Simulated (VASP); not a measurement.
Here is a VASP 6.6.1 calculation.

Contents of INCAR:

```
PREC = Accurate
ENCUT = 520
EDIFF = 1E-7
ISMEAR = 0
SIGMA = 0.05
LREAL = False
LASPH = True
NELM = 100
ALGO = Normal
ISIF = 2
LWAVE = False
LCHARG = False
GGA = PS
NBANDS = 20
```

File KPOINTS:

```
Automatic mesh
0
Gamma
  12 12 12
```

File POSCAR:

```
AcBr2
1.0
   -1.8989193724      1.8989193724      6.2325441538
    1.8989193724     -1.8989193724      6.2325441538
    1.8989193724      1.8989193724     -6.2325441538
Ac Br
1 2
Direct
    0.0000000000      0.0000000000      0.0000000000
    0.3600046332      0.3600046332      0.0000000000
    0.6399953668      0.6399953668      0.0000000000
```

Potentials or basis: VASP PAW PBE potentials, release 64 (Ac, Br).

Launch:

```console
$ cat potpaw_PBE.64/Ac/POTCAR potpaw_PBE.64/Br/POTCAR > POTCAR
$ mpirun -np 1 vasp_std > vasp.out
```

Question: Predict the band gap on the k mesh.

Answer: Zero (an odd number of electrons rules out a gap without spin polarisation).

Question: Predict the largest force.

Answer: 0.004 eV/Å.

Forces on the atoms (eV/Å):
```
Ac   0.000  0.000  0.000
Br   0.000  0.000 -0.004
Br   0.000  0.000  0.004
```

Caveat: the PAW data sets were made with another functional, which shifts forces and pressure a little; spin-orbit coupling is left out, which moves the levels of the heavy elements; an odd number of electrons without spin polarisation forces a metal; a magnetic or distorted state may lie lower.

Run time: the PBEsol single point behind this (3 atoms in its input) took 12 min of wall time on one MPI rank of Intel Xeon Platinum 8259CL (Skylake/Cascade Lake). The host was shared, so the time is rough.
